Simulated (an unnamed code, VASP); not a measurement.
# Two plane-wave programs on B4AsN3

```xyz
8
Lattice="2.7723 0.0000 0.0000 0.0000 5.6249 0.0000 0.0000 0.0000 3.9057" Properties=species:S:1:pos:R:3 pbc="T T T"
N     0.0000    1.2606    0.0085
N     1.3861    0.0000    1.9952
N     0.0000    4.3644    0.0085
B     1.3861    1.1793    3.0248
B     0.0000    0.0000    1.0409
B     1.3861    4.4457    3.0248
B     0.0000    2.8125    0.6662
As    1.3861    2.8125    1.9481
```

Alike in both runs: task single point; functional r2SCAN; k mesh 10 × 4 × 6; occupations fermi-dirac, width 0.02 eV; no spin polarisation.

```csv
,VASP,unnamed code
version,VASP 6.6.1,unnamed code
potentials or method,"VASP PAW PBE potentials, release 64 (N, B, As_d)","plane waves, PAW"
plane-wave cutoff (eV),770,500
valence electrons in the cell,42,42
```

|  | VASP | unnamed code | unnamed code less VASP |
| --- | --- | --- | --- |
| pressure (GPa) | 0.6 | 0.0 | -0.59 |
| rms of the force components (eV/Å) | 0.012 | 0.002 | -0.0099 |

VASP's potentials were made for PBE, not for r2SCAN.

Cost of the runs:

- unnamed code: 23 s of wall time on 4 threads of an Intel Xeon at 2.5 GHz (Skylake/Cascade Lake), started by `dft run input.yaml --threads 4 --pin off --max-ram 6451MiB --backend cpu --events-out ev --progress --plain --runs-dir out`.

Each run was timed once on a host shared with other jobs, which can slow it. A time includes anything else that the run computed. The unnamed code was a development build. These times show the scale of the cost.
